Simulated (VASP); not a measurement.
## GeH: single point with PBE

GeH, a slab with vacuum:

```
Ge H
1.0
     3.97170    0.00000    0.00000
    -1.98585    3.47434    0.00000
     0.00000    0.00000   31.37160
Ge H
2 2
Direct
  0.33381 0.66761 0.33058
  0.66619 0.33239 0.30694
  0.33387 0.66775 0.37948
  0.66613 0.33225 0.25803
```

This cell differs from its parent crystal: uniaxial x strain -1.0%.

```json
{"Program": "VASP 6.6.1", "Task": "single point", "Functional": "PBE", "Potentials or basis": "VASP PAW PBE potentials, release 64 (Ge_d, H)", "Cutoff": "410 eV", "k mesh": "12 × 12 × 1", "Occupations": "fermi-dirac, width 0.02 eV", "Spin": "no spin polarisation", "Dipole correction": "yes", "Further INCAR settings": "ALGO = Normal; EDIFF = 1e-06; NBANDS = 23; NELMDL = -8"}
```

```json
{
 "Largest force": "0.225 eV/Å",
 "Band gap on the k mesh": "1.26 eV"
}
```

Forces on the atoms (eV/Å):
```
Ge   0.000  0.010 -0.035
Ge   0.000 -0.010  0.035
H    0.000  0.000  0.225
H    0.000  0.000 -0.225
```

Levels at points of the mesh, in eV from the valence-band top:
```
           k point  band 12  band 13  band 14  band 15  band 16  band 17  band 18  band 19
(0.00, 0.00, 0.00)    -6.42    -2.64    -0.08     0.00     1.26     3.68     4.14     4.19
(0.50, 0.00, 0.00)    -7.86    -3.82    -2.94    -1.66     1.93     3.70     4.67     6.64
(0.00, 0.50, 0.00)    -7.87    -3.82    -2.96    -1.56     2.06     3.69     4.64     6.71
```

Wall time 15 min on 1 thread of Oxide Virtual Turin-like Processor, with other jobs on the host, peak memory 0.53 GiB.

Caveat: the cell differs from its parent crystal (uniaxial x strain -1.0%).
